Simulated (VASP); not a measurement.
# Al8H in VASP: further runs

Runs on Al8H. Level: PBE. Tasks: single point.

All numbers are computed with VASP 6.6.1; they aren't measurements. Logs are shortened: lines on timing, memory, paths and dates and some standing lists are left out, and cuts for length are marked.

### Step 1. The cell of the first run

The cell holds a slab with vacuum, 18 atoms: a = 5.714 Å, b = 8.080 Å, c = 22.243 Å, α = 90.00°, β = 90.00°, γ = 90.00°.

### Step 2. Single point, PBE

Input file INCAR:

```
SYSTEM = Al8H
ALGO = Normal ; DIPOL = 0.5 0.5 0.294
EDIFF = 1E-6 ; ENCUT = 520
GGA = PE ; IDIPOL = 3
ISIF = 2 ; ISMEAR = 0
LASPH = .TRUE. ; LCHARG = .FALSE.
LDIPOL = .TRUE. ; LREAL = Auto
LWAVE = .FALSE. ; NBANDS = 40
NELM = 100 ; PREC = Accurate
SIGMA = 0.1
```

Input file KPOINTS:

```
k-points
0
G
  5 4 1
  0 0 0
```

Input file POSCAR:

```
Al8H
1.0
    5.7135165837      0.0000000000      0.0000000000
    0.0000000000      8.0801326415      0.0000000000
    0.0000000000      0.0000000000     22.2432786975
Al H
16 2
Direct
    0.2500000000      0.2500000000      0.1798296040
    0.2500000000      0.7500000000      0.1798296040
    0.7500000000      0.2500000000      0.1798296040
    0.7500000000      0.7500000000      0.1798296040
    0.0000000000      0.0000000000      0.2440458181
    0.0000000000      0.5000000000      0.2440458181
    0.5000000000      0.0000000000      0.2440458181
    0.5000000000      0.5000000000      0.2440458181
    0.2500000000      0.2500000000      0.3102598702
    0.2500000000      0.7500000000      0.3102598702
    0.7500000000      0.2500000000      0.3102598702
    0.7500000000      0.7500000000      0.3102598702
    0.0000000000      0.0000000000      0.3705963860
    0.0000000000      0.5000000000      0.3705963860
    0.5000000000      0.0000000000      0.3705963860
    0.5000000000      0.5000000000      0.3705963860
    0.2500000000      0.1574891424      0.4339863214
    0.2500000000      0.3425108576      0.4339863214
```

Potentials or basis: VASP PAW PBE potentials, release 64 (Al, H).

Launch:

```bash
> cat potpaw_PBE.64/Al/POTCAR potpaw_PBE.64/H/POTCAR > POTCAR
> mpirun -np 1 vasp_std > vasp.out
```

OUTCAR:

```text
SYSTEM = Al8H
   EDIFF = 1E-6
   ENCUT = 520
   GGA = PE
   ISIF = 2
   ISMEAR = 0
   LASPH = .TRUE.
   LREAL = Auto
   NELM = 100
   PREC = Accurate

 ion  position               nearest neighbor table
   1  0.250  0.250  0.180-   3 2.86   3 2.86   6 2.86   7 2.86   8 2.86   5 2.86   9 2.90
   2  0.250  0.750  0.180-   4 2.86   4 2.86   6 2.86   7 2.86   8 2.86   5 2.86  10 2.90
   3  0.750  0.250  0.180-   1 2.86   1 2.86   6 2.86   7 2.86   8 2.86   5 2.86  11 2.90
   4  0.750  0.750  0.180-   2 2.86   2 2.86   6 2.86   7 2.86   8 2.86   5 2.86  12 2.90
   5  0.000  0.000  0.244-  13 2.81   7 2.86   7 2.86   4 2.86   1 2.86   2 2.86   3 2.86  11 2.88
                            12 2.88   9 2.88  10 2.88
   6  0.000  0.500  0.244-  14 2.81   8 2.86   8 2.86   4 2.86   1 2.86   2 2.86   3 2.86  11 2.88
                            12 2.88   9 2.88  10 2.88
   7  0.500  0.000  0.244-  15 2.81   5 2.86   5 2.86   4 2.86   1 2.86   2 2.86   3 2.86  11 2.88
                            12 2.88   9 2.88  10 2.88
   8  0.500  0.500  0.244-  16 2.81   6 2.86   6 2.86   4 2.86   1 2.86   2 2.86   3 2.86  11 2.88
                            12 2.88   9 2.88  10 2.88
   9  0.250  0.250  0.310-  13 2.81  14 2.81  15 2.81  16 2.81  11 2.86  11 2.86   7 2.88   8 2.88
                             5 2.88   6 2.88   1 2.90
  10  0.250  0.750  0.310-  13 2.81  14 2.81  15 2.81  16 2.81  12 2.86  12 2.86   7 2.88   8 2.88
                             5 2.88   6 2.88   2 2.90
  11  0.750  0.250  0.310-  13 2.81  14 2.81  15 2.81  16 2.81   9 2.86   9 2.86   7 2.88   8 2.88
                             5 2.88   6 2.88   3 2.90
  12  0.750  0.750  0.310-  13 2.81  14 2.81  15 2.81  16 2.81  10 2.86  10 2.86   7 2.88   8 2.88
                             5 2.88   6 2.88   4 2.90
  13  0.000  0.000  0.371-   9 2.81  10 2.81  11 2.81  12 2.81   5 2.81  15 2.86  15 2.86
  14  0.000  0.500  0.371-   9 2.81  10 2.81  11 2.81  12 2.81   6 2.81  16 2.86  16 2.86
  15  0.500  0.000  0.371-   9 2.81  10 2.81  11 2.81  12 2.81   7 2.81  13 2.86  13 2.86
  16  0.500  0.500  0.371-   9 2.81  10 2.81  11 2.81  12 2.81   8 2.81  14 2.86  14 2.86
  17  0.250  0.157  0.434-
  18  0.250  0.343  0.434-

  LATTYP: Found a simple orthorhombic cell.
 ALAT       =     5.7135165837
 B/A-ratio  =     1.4142135624
 C/A-ratio  =     3.8930977747

  Lattice vectors:

 A1 = (   5.7135165837,   0.0000000000,   0.0000000000)
 A2 = (   0.0000000000,   8.0801326415,   0.0000000000)
 A3 = (   0.0000000000,   0.0000000000,  22.2432786975)

Analysis of symmetry for initial positions (statically):
=====================================================================
 Subroutine PRICEL returns:
 Original cell was already a primitive cell.

 Routine SETGRP: Setting up the symmetry group for a
 simple orthorhombic supercell.

 Subroutine GETGRP returns: Found  4 space group operations
 (whereof  1 operations were pure point group operations)
 out of a pool of  8 trial point group operations.

The static configuration has the point symmetry C_1 .
 The point group associated with its full space group is C_2v.

Analysis of symmetry for dynamics (positions and initial velocities):
=====================================================================
 Subroutine PRICEL returns:
 Original cell was already a primitive cell.

 Routine SETGRP: Setting up the symmetry group for a
 simple orthorhombic supercell.

 Subroutine GETGRP returns: Found  4 space group operations
 (whereof  1 operations were pure point group operations)
 out of a pool of  8 trial point group operations.

The dynamic configuration has the point symmetry C_1 .
 The point group associated with its full space group is C_2v.

 Subroutine INISYM returns: Found  4 space group operations
 (whereof  1 operations are pure point group operations),
 and found     1 'primitive' translations

----------------------------------------------------------------------------------------

                                     Primitive cell

  volume of cell :    1026.8826

  direct lattice vectors                    reciprocal lattice vectors
     5.713516584  0.000000000  0.000000000     0.175023558  0.000000000  0.000000000
     0.000000000  8.080132642  0.000000000     0.000000000  0.123760345  0.000000000
     0.000000000  0.000000000 22.243278697     0.000000000  0.000000000  0.044957401

  length of vectors
     5.713516584  8.080132642 22.243278697     0.175023558  0.123760345  0.044957401

  position of ions in fractional coordinates (direct lattice)
     0.250000000  0.250000000  0.179829604
     0.250000000  0.750000000  0.179829604
[... 53 lines left out ...]
  Length of vectors
     0.035004712  0.030940086  0.044957401

  Shift w.r.t. Gamma in fractional coordinates (k-lattice)
     0.000000000  0.000000000  0.000000000

 Subroutine IBZKPT returns following result:
 ===========================================

 Found      9 irreducible k-points:

 Following reciprocal coordinates:
            Coordinates               Weight
  0.000000  0.000000  0.000000      1.000000
  0.200000  0.000000  0.000000      2.000000
  0.400000  0.000000  0.000000      2.000000
  0.000000  0.250000  0.000000      2.000000
  0.200000  0.250000  0.000000      4.000000
  0.400000  0.250000  0.000000      4.000000
  0.000000  0.500000  0.000000      1.000000
  0.200000  0.500000  0.000000      2.000000
  0.400000  0.500000  0.000000      2.000000
   k-points           NKPTS =      9   k-points in BZ     NKDIM =      9   number of bands    NBANDS=     40
   number of dos      NEDOS =    301   number of ions     NIONS =     18
   total plane-waves  NPLWV = 423360
   dimension x,y,z NGX =    42 NGY =   60 NGZ =  168
   dimension x,y,z NGXF=    84 NGYF=  120 NGZF=  336
   ions per type =              16   2
   NGX,Y,Z   is equivalent  to a cutoff of  12.22, 12.34, 12.56 a.u.
   NGXF,Y,Z  is equivalent  to a cutoff of  24.44, 24.69, 25.11 a.u.
 SYSTEM =  Al8H
   PREC   = accura    normal or accurate (medium, high low for compatibility)
   ISTART =      0    job   : 0-new  1-cont  2-samecut
   ICHARG =      2    charge: 1-file 2-atom 10-const
   ISPIN  =      1    spin polarized calculation?
   LNONCOLLINEAR =      F non collinear calculations
   LSORBIT =      F    spin-orbit coupling
   LASPH  =      T    aspherical Exc in radial PAW
   ENCUT  =  520.0 eV  38.22 Ry    6.18 a.u.  10.62 15.02 41.36*2*pi/ulx,y,z
   NELM   =    100;   NELMIN=  2; NELMDL= -5     # of ELM steps
   EDIFF  = 0.1E-05   stopping-criterion for ELM
   LREAL  =      T    real-space projection
   EDIFFG = 0.1E-04   stopping-criterion for IOM
   NSW    =      0    number of steps for IOM
   IBRION =     -1    ionic relax: 0-MD 1-quasi-New 2-CG
   NFREE  =      0    steps in history (QN), initial steepest desc. (CG)
   ISIF   =      2    stress and relaxation
   ISYM   =      2    0-nonsym 1-usesym 2-fastsym
   POTIM  = 0.5000    time-step for ionic-motion
   TEBEG  =    0.0;   TEEND  =   0.0 temperature during run
   PSTRESS=    0.0 pullay stress
   NELECT =      50.0000    total number of electrons
   NUPDOWN=      -1.0000    fix difference up-down
   EMIN   =  10.00;   EMAX   =-10.00  energy-range for DOS
   EFERMI =   0.00;   METHOD = LEGACY
   ISMEAR =     0;   SIGMA  =   0.10  broadening in eV -4-tet -1-fermi 0-gaus
   EFERMI_NEDOS =   21; number of points for ismear=-14 and -15
   IALGO  =     38    algorithm
   IMIX   =      4    mixing-type and parameters
     AMIX     =   0.40;   BMIX     =  1.00
     AMIX_MAG =   1.60;   BMIX_MAG =  1.00
  volume/ion in A,a.u.               =      57.05       384.99
  Fermi-wavevector in a.u.,A,eV,Ry     =   0.597803  1.129683  4.862288  0.357368
  Thomas-Fermi vector in A             =   1.648667
   LORBIT       =      0    0 simple, 1 ext, 2 COOP (PROOUT), +10 PAW based schemes
   GGA     = PE    functional components
   LHFCALC =     F    Hartree Fock is set to
   AEXX    =    0.0000 exact exchange contribution
   IVDW    =     0    specifies the selected vdW correction
   LEPSILON=     F    determine dielectric tensor
   LRPA    =     F    only Hartree local field effects (RPA)
 non-spin polarized calculation
 Gauss-broadening in eV      SIGMA  =   0.10
  energy-cutoff  :      520.00
  volume of cell :     1026.88
 maximum number of plane-waves:     27706
   NGX = 21   NGY = 31   NGZ = 83

 dipolmoment           0.000000      0.000000     -0.133242 electrons x Angstroem

 number of electron      49.9999997 magnetization

 dipolmoment           0.000000      0.000000      0.088700 electrons x Angstroem

 Free energy of the ion-electron system (eV)
  ---------------------------------------------------
  ext. energy  EPLUGINS =         0.00000000
  ---------------------------------------------------
  free energy    TOTEN  =       -59.59153296 eV

  energy without entropy =      -59.54123996  energy(sigma->0) =      -59.56638646

 E-fermi :  -1.0237     XC(G=0):  -3.6306

 val. band max:       -1.0726632146   @ k =   0.0000   0.2500   0.0000
 cond. band min:      -1.0190055024   @ k =   0.0000   0.5000   0.0000
 fundamental gap:      0.0536577122
 Fermi energy:        -1.0237094786

 k-point     1 :       0.0000    0.0000    0.0000
  band No.  band energies     occupation
      1     -11.2658      2.00000
      2      -9.0924      2.00000
      3      -9.0284      2.00000
      4      -8.8997      2.00000
      5      -6.9542      2.00000
      6      -6.8373      2.00000
[... 349 lines left out ...]
     36       1.6095      0.00000
     37       2.0546      0.00000
 [bands above 37 left out]

------------------------ aborting loop because EDIFF is reached ----------------------------------------

 vacuum level on the upper side and lower side of the slab       (xc-potential included)         0.125        -0.184

  FORCE on cell =-STRESS in cart. coord.  units (eV):
  Direction    XX          YY          ZZ          XY          YZ          ZX
  --------------------------------------------------------------------------------------
  -------------------------------------------------------------------------------------
  Total      -13.3392118     -6.2874856     -1.8660891      0.0000000      0.0000000      0.0000000
  in kB      -20.8122946     -9.8099501     -2.9115361      0.0000000      0.0000000      0.0000000
  external PRESSURE =     -11.1779269 kB  Pullay stress =       0.0000000 kB

 VOLUME and BASIS-vectors are now :
 -----------------------------------------------------------------------------
  energy-cutoff  :      520.00
  volume of cell :     1026.88
      direct lattice vectors                 reciprocal lattice vectors
     5.713516584  0.000000000  0.000000000     0.175023558  0.000000000  0.000000000
     0.000000000  8.080132642  0.000000000     0.000000000  0.123760345  0.000000000
     0.000000000  0.000000000 22.243278697     0.000000000  0.000000000  0.044957401

 POSITION                                       TOTAL-FORCE (eV/Angst)
 -----------------------------------------------------------------------------------
      1.42838      2.02003      4.00000         0.000000      0.000000      0.220720
      1.42838      6.06010      4.00000         0.000000      0.000000      0.188117
      4.28514      2.02003      4.00000         0.000000      0.000000      0.160390
      4.28514      6.06010      4.00000         0.000000      0.000000      0.208417
      0.00000      0.00000      5.42838        -0.131805      0.000481     -0.249157
      0.00000      4.04007      5.42838        -0.131805     -0.000481     -0.249157
[... 10 lines left out ...]
      1.42838      1.27253      9.65328         0.000000      0.909012     -0.506421
      1.42838      2.76753      9.65328         0.000000     -0.909012     -0.506421
 -----------------------------------------------------------------------------------
    total drift:                               -0.000000     -0.000000     -0.013312

  FREE ENERGIE OF THE ION-ELECTRON SYSTEM (eV)
  ---------------------------------------------------
  free  energy   TOTEN  =       -59.5915329588 eV

  energy  without entropy=      -59.5412399639  energy(sigma->0) =      -59.56638646

 vacuum level on the upper side and lower side of the slab         3.429         3.082
```

It took 18 min on 1 thread of Intel Xeon Platinum 8259CL at 2.50GHz (Skylake/Cascade Lake), shared host; peak memory 0.9 GiB.

Results:

```
Free energy            : -59.5915 eV
Largest force          : 1.041 eV/Å
Band gap on the k mesh : zero (bands 25 and 26 overlap by 0.63 eV)
```

Forces in eV/Å, atoms in the order of the input:
```
Al   0.000  0.000  0.221
Al   0.000  0.000  0.188
Al   0.000  0.000  0.160
Al   0.000  0.000  0.208
Al  -0.132  0.000 -0.249
Al  -0.132  0.000 -0.249
Al   0.132  0.000 -0.249
Al   0.132  0.000 -0.249
Al   0.000  0.000 -0.273
Al   0.000  0.000  0.232
Al   0.000  0.000  0.051
Al   0.000  0.000 -0.080
Al   0.051  0.178  0.325
Al   0.051 -0.178  0.325
Al  -0.051  0.178  0.325
Al  -0.051 -0.178  0.325
H    0.000  0.909 -0.506
H    0.000 -0.909 -0.506
```

### Step 3. Single point, PBE

Input file INCAR:

```
PREC = Accurate
ENCUT = 520
EDIFF = 1E-7
ISMEAR = 0
SIGMA = 0.1
LREAL = Auto
LASPH = True
NELM = 60
ALGO = Normal
ISIF = 2
LWAVE = False
LCHARG = False
LDIPOL = True
IDIPOL = 3
DIPOL = 0.5 0.5 0.297
GGA = PE
NBANDS = 40
```

Input file KPOINTS:

```
regular mesh
0
Gamma
  5 4 1
```

Changes to POSCAR since step 2:

```diff
@@ -24,3 +24,3 @@
     0.5000000000      0.5000000000      0.3705963860
-    0.2500000000      0.1574891424      0.4339863214
-    0.2500000000      0.3425108576      0.4339863214
+    0.2500000000      0.1574891424      0.4627590580
+    0.2500000000      0.3425108576      0.4627590580
```

Potentials or basis: VASP PAW PBE potentials, release 64 (Al, H).

Launch:

```bash
> cat potpaw_PBE.64/Al/POTCAR potpaw_PBE.64/H/POTCAR > POTCAR
> mpirun -np 1 vasp_std > vasp.out
```

Wall time 18 min (1 thread of Intel Xeon Platinum 8259CL at 2.50GHz (Skylake/Cascade Lake), shared host); peak memory 0.89 GiB.

It converged, with:

```
Free energy            : -59.0434 eV
Largest force          : 2.606 eV/Å
Band gap on the k mesh : zero (bands 25 and 26 overlap by 0.54 eV)
```

Forces in eV/Å, atoms in the order of the input:
```
Al   0.000  0.000  0.213
Al   0.000  0.000  0.191
Al   0.000  0.000  0.131
Al   0.000  0.000  0.196
Al  -0.035  0.002 -0.208
Al  -0.035 -0.002 -0.208
Al   0.035  0.002 -0.208
Al   0.035 -0.002 -0.208
Al   0.000  0.000 -0.100
Al   0.000  0.000  0.042
Al   0.000  0.000 -0.009
Al   0.000  0.000 -0.002
Al   0.022  0.075  0.205
Al   0.022 -0.075  0.205
Al  -0.022  0.075  0.205
Al  -0.022 -0.075  0.205
H    0.000  2.586 -0.325
H    0.000 -2.586 -0.325
```

Levels at points of the mesh, in eV from the Fermi level:
```
           k point  band 22  band 23  band 24  band 25  band 26  band 27  band 28  band 29
(0.00, 0.00, 0.00)    -1.13    -0.78    -0.75    -0.50    -0.13    -0.08     0.15     0.58
(0.00, 0.50, 0.00)    -0.94    -0.89    -0.88    -0.81     0.13     0.25     0.27     0.29
```

### Step 4. Single point, PBE

Input file INCAR:

```
PREC = Accurate
ENCUT = 520
EDIFF = 1E-6
ISMEAR = 0
SIGMA = 0.1
LREAL = Auto
LASPH = T
NELM = 100
ALGO = Normal
ISIF = 2
LWAVE = F
LCHARG = F
LDIPOL = T
IDIPOL = 3
DIPOL = 0.5 0.5 0.289
GGA = PE
NBANDS = 40
```

Input file KPOINTS:

```
Automatic mesh
0
Gamma
  5 4 1
```

Changes to POSCAR since step 3:

```diff
@@ -24,3 +24,3 @@
     0.5000000000      0.5000000000      0.3705963860
-    0.2500000000      0.1574891424      0.4627590580
-    0.2500000000      0.3425108576      0.4627590580
+    0.2500000000      0.1355835614      0.3908272164
+    0.2500000000      0.3644164386      0.3908272164
```

Launch:

```bash
> cat potpaw_PBE.64/Al/POTCAR potpaw_PBE.64/H/POTCAR > POTCAR
> mpirun -np 1 vasp_std > vasp.out
```

Wall time 18 min (1 thread of Intel Xeon Platinum 8259CL at 2.50GHz (Skylake/Cascade Lake), shared host); peak memory 0.89 GiB.

The run converged. Its results:

| Quantity | Value |
| --- | --- |
| Free energy | -60.4855 eV |
| Largest force | 0.477 eV/Å |
| Band gap on the k mesh | zero (bands 25 and 26 overlap by 0.54 eV) |

Forces on the atoms (eV/Å):
```
Al   0.000  0.000  0.163
Al   0.000  0.000  0.280
Al   0.000  0.000  0.263
Al   0.000  0.000  0.343
Al  -0.068  0.010 -0.208
Al  -0.068 -0.010 -0.208
Al   0.068  0.010 -0.208
Al   0.068 -0.010 -0.208
Al   0.000  0.000 -0.310
Al   0.000  0.000  0.477
Al   0.000  0.000  0.018
Al   0.000  0.000 -0.193
Al  -0.354 -0.228 -0.068
Al  -0.354  0.228 -0.068
Al   0.354 -0.228 -0.068
Al   0.354  0.228 -0.068
H    0.000 -0.233  0.031
H    0.000  0.233  0.031
```

Levels at points of the mesh, in eV from the Fermi level:
```tsv
k point	band 24	band 25	band 26	band 27	band 28	band 29
(0.00, 0.00, 0.00)	-0.58	-0.37	-0.28	-0.25	0.75	1.02
(0.00, 0.50, 0.00)	-0.95	-0.33	-0.24	0.06	0.15	0.58
```

### Step 5. Overview

| cell | gap on the mesh (eV) | largest force (eV/Å) |
| --- | --- | --- |
| as given, atomic positions A | none | 1.04 |
| as given, atomic positions B | none | 2.61 |
| as given, atomic positions C | none | 0.48 |

Alike in all rows: task single point; level PBE; potentials or basis VASP PAW PBE potentials, release 64 (Al, H); no spin polarisation; k mesh 5 × 4 × 1; cutoff (eV) 520; smearing gaussian 0.1 eV.

Total energies depend on the potentials used, so only differences within one code and one set of settings carry meaning.

The gap in the log of VASP goes by the Fermi energy; the results here count the filled bands.